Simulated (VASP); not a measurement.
**PbO: single point with HSE06**

The system is PbO.

```
Pb O
1.0
     3.17937    0.00000    0.00000
     0.00000    3.17937    0.00000
     0.00000    0.00000    3.17937
Pb O
1 1
Direct
  0.00000 0.00000 0.00000
  0.50000 0.50000 0.50000
```

```
Program             : VASP 6.6.1
Task                : single point
Functional          : HSE06
Potentials or basis : VASP PAW PBE potentials, release 64 (Pb_d, O)
Cutoff              : 520 eV
k mesh              : 4 × 4 × 4
Occupations         : gaussian, width 0.01 eV
Spin                : no spin polarisation
```

```json
{"Pressure": "-1.2 GPa", "Band gap on the k mesh": "0.39 eV"}
```

Levels at points of the mesh, in eV from the valence-band top:
| k point | band 6 | band 7 | band 8 | band 9 | band 10 | band 11 | band 12 | band 13 | band 14 | band 15 |
| --- | --- | --- | --- | --- | --- | --- | --- | --- | --- | --- |
| (0.00, 0.00, 0.00) | -17.80 | -8.96 | -2.33 | -2.33 | -2.33 | 9.95 | 9.95 | 9.95 | 10.72 | 10.72 |
| (0.50, 0.00, 0.00) | -17.78 | -9.91 | -1.45 | -1.45 | 0.00 | 0.39 | 8.96 | 8.96 | 12.11 | 14.49 |
| (0.50, 0.50, 0.00) | -17.02 | -6.15 | -5.26 | -5.26 | -1.45 | 4.90 | 4.90 | 10.87 | 12.16 | 17.66 |
| (0.50, 0.50, 0.50) | -17.62 | -3.24 | -2.83 | -2.83 | -2.83 | 1.38 | 1.38 | 1.38 | 14.81 | 14.81 |

Wall time 6.7 min on 1 thread of Intel Xeon 8481C (shared host), peak memory 0.25 GiB.

Caveat: the k points lie up to 0.49 Å⁻¹ apart; the structure was generated, so it needn't be the stable form of PbO; the PAW data sets were made with another functional, which shifts forces and pressure a little; spin-orbit coupling is left out, which moves the levels of the heavy elements. A k mesh can miss the band edges.
